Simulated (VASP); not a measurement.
A run of VASP 6.6.1 is set up as follows.

The input POSCAR:

```
N
1.0
   12.0000000000      0.0000000000      0.0000000000
    0.0000000000     12.3000000000      0.0000000000
    0.0000000000      0.0000000000     12.6000000000
N
2
Direct
    0.5000000000      0.5000000000      0.4566240051
    0.5000000000      0.5000000000      0.5433759949
```

File INCAR.step1:

```
SYSTEM = N
ALGO = Normal ; EDIFF = 1E-4
ENCUT = 520 ; GGA = PE
ISMEAR = -1 ; LASPH = .True.
LCHARG = .False. ; LREAL = .False.
LWAVE = .True. ; NBANDS = 12
NELM = 80 ; PREC = Accurate
SIGMA = 0.01
```

INCAR.step2

```
SYSTEM = N
ALGO = Normal ; EDIFF = 1E-6
ENCUT = 520 ; ISIF = 2
ISMEAR = -1 ; ISTART = 1
LASPH = .True. ; LCHARG = .False.
LMIXTAU = .True. ; LREAL = .False.
LWAVE = .False. ; METAGGA = R2SCAN
NBANDS = 12 ; NELM = 80
PREC = Accurate ; SIGMA = 0.01
```

The input KPOINTS:

```
k-points
0
Gamma
  1 1 1
  0 0 0
```

Potentials or basis: VASP PAW PBE potentials, release 64 (N).

Run with:

```console
$ cat potpaw_PBE.64/N/POTCAR > POTCAR
$ cp INCAR.step1 INCAR
$ mpirun -np 1 vasp_gam > vasp.out
$ cp INCAR.step2 INCAR
$ mpirun -np 1 vasp_gam > vasp.out
```

Problem. Estimate the largest force.

Solution. 2.304 eV/Å.

Problem. Estimate the gap between the frontier levels.

Solution. 9.09 eV.

Forces in eV/Å, atoms in the order of the input:
```
N    0.000  0.000 -2.304
N    0.000  0.000  2.304
```

Caveat: the standard files for N, O and F lose accuracy on very short bonds; the PAW data sets were made with another functional, which shifts forces and pressure a little.

Time and hardware: the r2SCAN single point behind this (2 atoms in its input) took 28 min (wall time) on one MPI rank of Intel Xeon 8259CL. The host was shared with other jobs, which can slow a run.
